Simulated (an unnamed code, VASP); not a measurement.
# ZrO2 in VASP and in the unnamed code

```
CELL_PARAMETERS angstrom
5.29484 0.00000 0.00000
0.00000 5.10156 0.00000
0.00000 0.00000 5.11062
ATOMIC_POSITIONS crystal
Zr 0.96961 0.73393 0.75115
Zr 0.03039 0.26607 0.25115
Zr 0.46961 0.26607 0.75115
Zr 0.53039 0.73393 0.25115
O 0.63480 0.93321 0.89418
O 0.36520 0.06679 0.39418
O 0.13480 0.06679 0.89418
O 0.86520 0.93321 0.39418
O 0.77163 0.46419 0.99867
O 0.22837 0.53581 0.49867
O 0.27163 0.53581 0.99867
O 0.72837 0.46419 0.49867
```

Change from the starting cell: volume scaled by 1.02, ions relaxed.

Alike in both runs: functional PBE; k mesh 6 × 6 × 6; occupations fermi-dirac, width 0.02 eV; no spin polarisation.

The unnamed code relaxed the structure, and its values are those at the end. VASP's run is a single point on that final structure, the one shown.

```csv
,VASP,unnamed code
version,VASP 6.6.1,unnamed code
potentials or method,"VASP PAW PBE potentials, release 64 (Zr_sv, O)","plane-wave PAW, scalar-relativistic"
plane-wave cutoff (eV),600,420
valence electrons in the cell,96,96
```

|  | VASP | unnamed code | unnamed code less VASP |
| --- | --- | --- | --- |
| gap on the k mesh at the Fermi level (eV) | 3.87 | 3.88 | +0.006 |
| pressure (GPa) | 1.6 | 1.5 | -0.10 |
| rms of the force components (eV/Å) | 0.004 | 0.004 | +0.0003 |

With one functional, cell and mesh, what is left measures potentials, basis and numerics. The unnamed code's warnings: stress scf threshold loose.

Cost of the runs:

- unnamed code: 44 s of wall time on 4 threads of an Intel Xeon Platinum 8375C (Ice Lake), started by `dft run input.yaml --threads 4 --pin off --max-ram 8192MiB --backend cpu --events-out ev --progress --plain --runs-dir out`.

Each run was timed once on a host shared with other jobs, which can slow it. The unnamed code's time covers its whole relaxation, of 6 steps. The unnamed code was a development build. These times show the scale of the cost.
